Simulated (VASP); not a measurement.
# InSe (P6_3/mmc) in VASP: single point with r2SCAN

Aim: the single point of InSe with r2SCAN.

Program: VASP 6.6.1. These are calculated values, not measurements. Logs are shortened: lines on timing, memory, paths and dates and some standing lists are left out, and cuts for length are marked.

## Step 1: The cell of the first run

Symmetry: P6_3/mmc, No. 194, hexagonal system. Conventional cell: a = 4.018 Å, b = 4.018 Å, c = 16.926 Å, α = 90.00°, β = 90.00°, γ = 120.00°. Within 3.5 Å of In (site symmetry 3m) lie 3 Se at 2.64 Å and 1 In at 2.79 Å. Se (site symmetry 3m) has 3 In at 2.64 Å within 3.5 Å.

## Step 2: Single point, r2SCAN

Input file POSCAR:

```
InSe
1.0
    4.0181119028      0.0000000000      0.0000000000
   -2.0090559514      3.4797869831      0.0000000000
    0.0000000000      0.0000000000     16.9256136098
In Se
4 4
Direct
    0.3333333333      0.6666666667      0.1677023334
    0.6666666667      0.3333333333      0.6677023334
    0.3333333333      0.6666666667      0.3322976666
    0.6666666667      0.3333333333      0.8322976666
    0.3333333333      0.6666666667      0.5927860123
    0.6666666667      0.3333333333      0.0927860123
    0.3333333333      0.6666666667      0.9072139877
    0.6666666667      0.3333333333      0.4072139877
```

Input file INCAR.step1:

```
SYSTEM = InSe
PREC = Accurate
ENCUT = 520
ISMEAR = 0
SIGMA = 0.01
LREAL = .FALSE.
LASPH = .TRUE.
NELM = 60
NBANDS = 48
GGA = PE
ALGO = Normal
EDIFF = 1E-4
LWAVE = .TRUE.
LCHARG = .FALSE.
KPAR = 4
```

Input file INCAR.step2:

```
SYSTEM = InSe
PREC = Accurate
ENCUT = 520
EDIFF = 1E-6
ISMEAR = 0
SIGMA = 0.01
LREAL = .FALSE.
LASPH = .TRUE.
NELM = 60
ALGO = Normal
ISIF = 2
LWAVE = .FALSE.
LCHARG = .TRUE.
METAGGA = R2SCAN
LMIXTAU = .TRUE.
LVHAR = .TRUE.
NBANDS = 48
ISTART = 1
KPAR = 4
```

Input file KPOINTS:

```
Automatic mesh
0
G
  12 12 2
  0 0 0
```

Potentials or basis: VASP PAW PBE potentials, release 64 (In_d, Se).

Started as:

```
> cat potpaw_PBE.64/In_d/POTCAR potpaw_PBE.64/Se/POTCAR > POTCAR
> cp INCAR.step1 INCAR
> mpirun -np 4 vasp_std > vasp.out
> cp INCAR.step2 INCAR
> mpirun -np 4 vasp_std > vasp.out
```

OUTCAR:

```text
SYSTEM = InSe
   PREC = Accurate
   ENCUT = 520
   EDIFF = 1E-6
   ISMEAR = 0
   LREAL = .FALSE.
   LASPH = .TRUE.
   NELM = 60
   ISIF = 2
   METAGGA = R2SCAN
   ISTART = 1

 ion  position               nearest neighbor table
   1  0.333  0.667  0.168-   6 2.64   6 2.64   6 2.64   3 2.79
   2  0.667  0.333  0.668-   5 2.64   5 2.64   5 2.64   4 2.79
   3  0.333  0.667  0.332-   8 2.64   8 2.64   8 2.64   1 2.79
   4  0.667  0.333  0.832-   7 2.64   7 2.64   7 2.64   2 2.79
   5  0.333  0.667  0.593-   2 2.64   2 2.64   2 2.64
   6  0.667  0.333  0.093-   1 2.64   1 2.64   1 2.64
   7  0.333  0.667  0.907-   4 2.64   4 2.64   4 2.64
   8  0.667  0.333  0.407-   3 2.64   3 2.64   3 2.64

  LATTYP: Found a hexagonal cell.
 ALAT       =     4.0181119028
 C/A-ratio  =     4.2123300742

  Lattice vectors:

 A1 = (   4.0181119028,   0.0000000000,   0.0000000000)
 A2 = (  -2.0090559514,   3.4797869831,   0.0000000000)
 A3 = (   0.0000000000,   0.0000000000,  16.9256136098)

Analysis of symmetry for initial positions (statically):
=====================================================================
 Subroutine PRICEL returns:
 Original cell was already a primitive cell.

 Routine SETGRP: Setting up the symmetry group for a
 hexagonal supercell.

 Subroutine GETGRP returns: Found 24 space group operations
 (whereof 12 operations were pure point group operations)
 out of a pool of 24 trial point group operations.

The static configuration has the point symmetry D_3d.
 The point group associated with its full space group is D_6h.

Analysis of symmetry for dynamics (positions and initial velocities):
=====================================================================
 Subroutine PRICEL returns:
 Original cell was already a primitive cell.

 Routine SETGRP: Setting up the symmetry group for a
 hexagonal supercell.

 Subroutine GETGRP returns: Found 24 space group operations
 (whereof 12 operations were pure point group operations)
 out of a pool of 24 trial point group operations.

The dynamic configuration has the point symmetry D_3d.
 The point group associated with its full space group is D_6h.

 Subroutine INISYM returns: Found 24 space group operations
 (whereof 12 operations are pure point group operations),
 and found     1 'primitive' translations

----------------------------------------------------------------------------------------

                                     Primitive cell

  volume of cell :     236.6569

  direct lattice vectors                    reciprocal lattice vectors
     4.018111903  0.000000000  0.000000000     0.248873109  0.143686956  0.000000000
    -2.009055951  3.479786983  0.000000000     0.000000000  0.287373912  0.000000000
     0.000000000  0.000000000 16.925613610     0.000000000  0.000000000  0.059082053

  length of vectors
     4.018111903  4.018111903 16.925613610     0.287373913  0.287373912  0.059082053

  position of ions in fractional coordinates (direct lattice)
     0.333333333  0.666666667  0.167702333
     0.666666667  0.333333333  0.667702333
     0.333333333  0.666666667  0.332297667
     0.666666667  0.333333333  0.832297667
     0.333333333  0.666666667  0.592786012
     0.666666667  0.333333333  0.092786012
     0.333333333  0.666666667  0.907213988
     0.666666667  0.333333333  0.407213988

  ion indices of the primitive-cell ions
   primitive index   ion index
                 1           1
                 2           2
                 3           3
                 4           4
                 5           5
                 6           6
                 7           7
                 8           8

----------------------------------------------------------------------------------------

 KPOINTS: Automatic mesh

Automatic generation of k-mesh.
 Grid dimensions read from file:
 generate k-points for:   12   12    2

 Generating k-lattice:

  Cartesian coordinates                     Fractional coordinates (reciprocal lattice)
     0.020739426  0.011973913  0.000000000     0.083333333 -0.000000000  0.000000000
     0.000000000  0.023947826  0.000000000     0.000000000  0.083333333  0.000000000
     0.000000000  0.000000000  0.029541026     0.000000000  0.000000000  0.500000000

  Length of vectors
     0.023947826  0.023947826  0.029541026

  Shift w.r.t. Gamma in fractional coordinates (k-lattice)
     0.000000000  0.000000000  0.000000000

 Subroutine IBZKPT returns following result:
 ===========================================

 Found     38 irreducible k-points:

 Following reciprocal coordinates:
            Coordinates               Weight
  0.000000  0.000000  0.000000      1.000000
  0.083333 -0.000000  0.000000      6.000000
  0.166667 -0.000000  0.000000      6.000000
  0.250000 -0.000000  0.000000      6.000000
  0.333333  0.000000  0.000000      6.000000
  0.416667  0.000000  0.000000      6.000000
[... 16 lines left out ...]
  0.250000 -0.000000  0.500000      6.000000
  0.333333  0.000000  0.500000      6.000000
 [... further k-points ...]
   k-points           NKPTS =     38   k-points in BZ     NKDIM =     38   number of bands    NBANDS=     48
   number of dos      NEDOS =    301   number of ions     NIONS =      8
   total plane-waves  NPLWV = 113400
   dimension x,y,z NGX =    30 NGY =   30 NGZ =  126
   dimension x,y,z NGXF=    60 NGYF=   60 NGZF=  252
   ions per type =               4   4
   NGX,Y,Z   is equivalent  to a cutoff of  12.41, 12.41, 12.38 a.u.
   NGXF,Y,Z  is equivalent  to a cutoff of  24.82, 24.82, 24.75 a.u.
 SYSTEM =  InSe
   PREC   = accura    normal or accurate (medium, high low for compatibility)
   ISTART =      1    job   : 0-new  1-cont  2-samecut
   ICHARG =      0    charge: 1-file 2-atom 10-const
   ISPIN  =      1    spin polarized calculation?
   LNONCOLLINEAR =      F non collinear calculations
   LSORBIT =      F    spin-orbit coupling
   LASPH  =      T    aspherical Exc in radial PAW
   ENCUT  =  520.0 eV  38.22 Ry    6.18 a.u.   7.47  7.47 31.47*2*pi/ulx,y,z
   NELM   =     60;   NELMIN=  2; NELMDL=  0     # of ELM steps
   EDIFF  = 0.1E-05   stopping-criterion for ELM
   LREAL  =      F    real-space projection
   EDIFFG = 0.1E-04   stopping-criterion for IOM
   NSW    =      0    number of steps for IOM
   IBRION =     -1    ionic relax: 0-MD 1-quasi-New 2-CG
   NFREE  =      0    steps in history (QN), initial steepest desc. (CG)
   ISIF   =      2    stress and relaxation
   ISYM   =      2    0-nonsym 1-usesym 2-fastsym
   POTIM  = 0.5000    time-step for ionic-motion
   TEBEG  =    0.0;   TEEND  =   0.0 temperature during run
   PSTRESS=    0.0 pullay stress
   NELECT =      76.0000    total number of electrons
   NUPDOWN=      -1.0000    fix difference up-down
   EMIN   =  10.00;   EMAX   =-10.00  energy-range for DOS
   EFERMI =   0.00;   METHOD = LEGACY
   ISMEAR =     0;   SIGMA  =   0.01  broadening in eV -4-tet -1-fermi 0-gaus
   EFERMI_NEDOS =   21; number of points for ismear=-14 and -15
   IALGO  =     38    algorithm
   IMIX   =      4    mixing-type and parameters
     AMIX     =   0.40;   BMIX     =  1.00
     AMIX_MAG =   1.60;   BMIX_MAG =  1.00
  volume/ion in A,a.u.               =      29.58       199.63
  Fermi-wavevector in a.u.,A,eV,Ry     =   1.121088  2.118549 17.100320  1.256838
  Thomas-Fermi vector in A             =   2.257739
   LORBIT       =      0    0 simple, 1 ext, 2 COOP (PROOUT), +10 PAW based schemes
   METAGGA = R2SCAN    functional components
   LHFCALC =     F    Hartree Fock is set to
   AEXX    =    0.0000 exact exchange contribution
   IVDW    =     0    specifies the selected vdW correction
   LEPSILON=     F    determine dielectric tensor
   LRPA    =     F    only Hartree local field effects (RPA)
 non-spin polarized calculation
 Gauss-broadening in eV      SIGMA  =   0.01
  energy-cutoff  :      520.00
  volume of cell :      236.66
 maximum number of plane-waves:      6418
 NGX is ok and might be reduce to    30

 number of electron      75.9999990 magnetization

 Free energy of the ion-electron system (eV)
  ---------------------------------------------------
  ext. energy  EPLUGINS =         0.00000000
  ---------------------------------------------------
  free energy    TOTEN  =      -152.93866936 eV

  energy without entropy =     -152.93866936  energy(sigma->0) =     -152.93866936

 E-fermi :   3.8140     XC(G=0):  -9.3713

 val. band max:        3.7306576693   @ k =   0.0000   0.0000   0.0000
 cond. band min:       4.6011915753   @ k =   0.0000   0.0000   0.0000
 fundamental gap:      0.8705339059
 Fermi energy:         3.8140308811

 k-point     1 :       0.0000    0.0000    0.0000
  band No.  band energies     occupation
      1     -11.5486      2.00000
      2     -11.5483      2.00000
      3     -11.3574      2.00000
      4     -11.3574      2.00000
      5     -11.3571      2.00000
      6     -11.3570      2.00000
[... 40 lines left out ...]
     47       9.4623      0.00000
     48       9.6377      0.00000

 k-point     2 :       0.0833   -0.0000    0.0000
  band No.  band energies     occupation
      1     -11.5495      2.00000
      2     -11.5494      2.00000
      3     -11.3864      2.00000
      4     -11.3830      2.00000
      5     -11.3558      2.00000
      6     -11.3555      2.00000
[... 40 lines left out ...]
     47       9.2372      0.00000
     48       9.5423      0.00000

 k-point     3 :       0.1667   -0.0000    0.0000
  band No.  band energies     occupation
      1     -11.5600      2.00000
      2     -11.5583      2.00000
      3     -11.4447      2.00000
      4     -11.4369      2.00000
      5     -11.3893      2.00000
      6     -11.3781      2.00000
[... 1060 lines left out ...]
     47       8.6868      0.00000
     48       8.6868      0.00000

 k-point    24 :       0.3333    0.0000    0.5000
  band No.  band energies     occupation
      1     -11.6492      2.00000
      2     -11.6492      2.00000
      3     -11.5362      2.00000
      4     -11.5362      2.00000
      5     -11.4814      2.00000
      6     -11.4814      2.00000
[... 40 lines left out ...]
     47       8.6700      0.00000
     48       8.6700      0.00000

 [... further k-points ...]

------------------------ aborting loop because EDIFF is reached ----------------------------------------

  FORCE on cell =-STRESS in cart. coord.  units (eV):
  Direction    XX          YY          ZZ          XY          YZ          ZX
  --------------------------------------------------------------------------------------
  -------------------------------------------------------------------------------------
  Total        1.1897269      1.1897269      1.1914839      0.0000000      0.0000000      0.0000000
  in kB        8.0545029      8.0545029      8.0663984      0.0000000      0.0000000      0.0000000
  external PRESSURE =       8.0584681 kB  Pullay stress =       0.0000000 kB

 VOLUME and BASIS-vectors are now :
 -----------------------------------------------------------------------------
  energy-cutoff  :      520.00
  volume of cell :      236.66
      direct lattice vectors                 reciprocal lattice vectors
     4.018111903  0.000000000  0.000000000     0.248873109  0.143686956  0.000000000
    -2.009055951  3.479786983  0.000000000     0.000000000  0.287373912  0.000000000
     0.000000000  0.000000000 16.925613610     0.000000000  0.000000000  0.059082053

 POSITION                                       TOTAL-FORCE (eV/Angst)
 -----------------------------------------------------------------------------------
     -0.00000      2.31986      2.83846         0.000000      0.000000     -0.003764
      2.00906      1.15993     11.30127        -0.000000     -0.000000     -0.003764
     -0.00000      2.31986      5.62434         0.000000      0.000000      0.003764
      2.00906      1.15993     14.08715        -0.000000      0.000000      0.003764
     -0.00000      2.31986     10.03327        -0.000000     -0.000000      0.014333
      2.00906      1.15993      1.57046        -0.000000     -0.000000      0.014333
     -0.00000      2.31986     15.35515        -0.000000     -0.000000     -0.014333
      2.00906      1.15993      6.89235        -0.000000     -0.000000     -0.014333
 -----------------------------------------------------------------------------------
    total drift:                               -0.000000      0.000000      0.000000

  FREE ENERGIE OF THE ION-ELECTRON SYSTEM (eV)
  ---------------------------------------------------
  free  energy   TOTEN  =      -152.9386693597 eV

  energy  without entropy=     -152.9386693597  energy(sigma->0) =     -152.93866936
```

It took 9.5 min on 4 MPI ranks of AMD EPYC 7R13 (Zen 3), shared host; peak memory 0.59 GiB.

What came out:

* Free energy: -152.9387 eV
* Pressure: 0.8 GPa
* Largest force: 0.014 eV/Å
* Band gap on the k mesh: 0.87 eV

Forces on the atoms (eV/Å):
```
In   0.000  0.000 -0.004
In   0.000  0.000 -0.004
In   0.000  0.000  0.004
In   0.000  0.000  0.004
Se   0.000  0.000  0.014
Se   0.000  0.000  0.014
Se   0.000  0.000 -0.014
Se   0.000  0.000 -0.014
```

Caveat: the PAW data sets were made with another functional, which shifts forces and pressure a little; spin-orbit coupling is left out, which moves the levels of the heavy elements. r2SCAN opens gaps a little over a GGA but as a rule still falls short of measured ones.
